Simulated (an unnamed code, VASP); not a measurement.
**MgAs3: VASP beside the unnamed code**

INCAR

```
SYSTEM = MgAs3
PREC = Accurate
ENCUT = 600
EDIFF = 1E-6
ISMEAR = 0
SIGMA = 0.1
LREAL = .FALSE.
LASPH = .TRUE.
NELM = 100
ALGO = Normal
ISIF = 3
LWAVE = .FALSE.
LCHARG = .FALSE.
GGA = PE
IBRION = 2
NSW = 100
EDIFFG = -0.01
```

File KPOINTS:

```
regular mesh
0
G
  12 12 12
  0 0 0
```

POSCAR

```
MgAs3
1.0
    4.2947410701      0.0000000000      0.0000000000
    0.0000000000      4.2947410701      0.0000000000
    0.0000000000      0.0000000000      4.2947410701
Mg As
1 3
Direct
    0.0000000000      0.0000000000      0.0000000000
    0.0000000000      0.5000000000      0.5000000000
    0.5000000000      0.0000000000      0.5000000000
    0.5000000000      0.5000000000      0.0000000000
```

Input for the unnamed code:

```yaml
crystal:
  lattice:
    - [4.2947410701, 0.0, 0.0]
    - [0.0, 4.2947410701, 0.0]
    - [0.0, 0.0, 4.2947410701]
  atoms:
    - { symbol: Mg, position: [0.0, 0.0, 0.0] }
    - { symbol: As, position: [0.0, 0.5, 0.5] }
    - { symbol: As, position: [0.5, 0.0, 0.5] }
    - { symbol: As, position: [0.5, 0.5, 0.0] }
basis:
  ecutwfc: 420
kpoints:
  mp_grid: { grid: [12, 12, 12] }
hamiltonian:
  xc: pbe
scf:
  occupations: { method: gaussian, width: 0.1 }
output:
  forces: true
  stress: true
  eigenvalues: true
relax:
  adjacent_minimum: "off"
  f_tol: 0.01
  max_steps: 80
  cell: { stress_tol: 0.05 }
```

Alike in both runs: task relaxation of cell and atoms; functional PBE; k mesh 12 × 12 × 12; occupations gaussian, width 0.1 eV; no spin polarisation.

|  | VASP | unnamed code |
| --- | --- | --- |
| version | VASP 6.6.1 | unnamed code |
| potentials or method | VASP PAW PBE potentials, release 64 (Mg, As) | scalar-relativistic, plane waves, PAW |
| plane-wave cutoff (eV) | 600 | 420 |
| valence electrons in the cell | 17 | 55 |

```csv
,VASP,unnamed code,unnamed code less VASP
"gap on the k mesh at the Fermi level, each at its own relaxed structure (eV)",none,none,-
relaxed volume (Å³/atom),19.50,19.50,+0.007
relaxed length of the cell vector where the two differ most in proportion (Å),4.272,4.273,+0.0005
```

A gap of «none» marks a metal or a gap that the smearing closes. VASP's potentials hold 17 valence electrons a cell and the unnamed code's 55, so a difference there can come from the potentials and not from the codes.

Run times:

|  | VASP | unnamed code |
| --- | --- | --- |
| wall time | not given | 54 s |
| run on | 1 core | 1 thread |
| processor | Intel Xeon 6975P-C (Granite Rapids) | Arm Neoverse V1 |
| launch command | `mpirun -np 1 vasp_std > vasp.out` | `dft run input.yaml --threads 1 --pin off --max-ram 2560MiB --backend cpu --events-out ev --progress --plain --runs-dir out` |

Each time is that of a single run on a host shared with other jobs, which can slow it. The unnamed code's time covers its whole relaxation, of 4 steps. The unnamed code was a development build. These times show the scale of the cost.
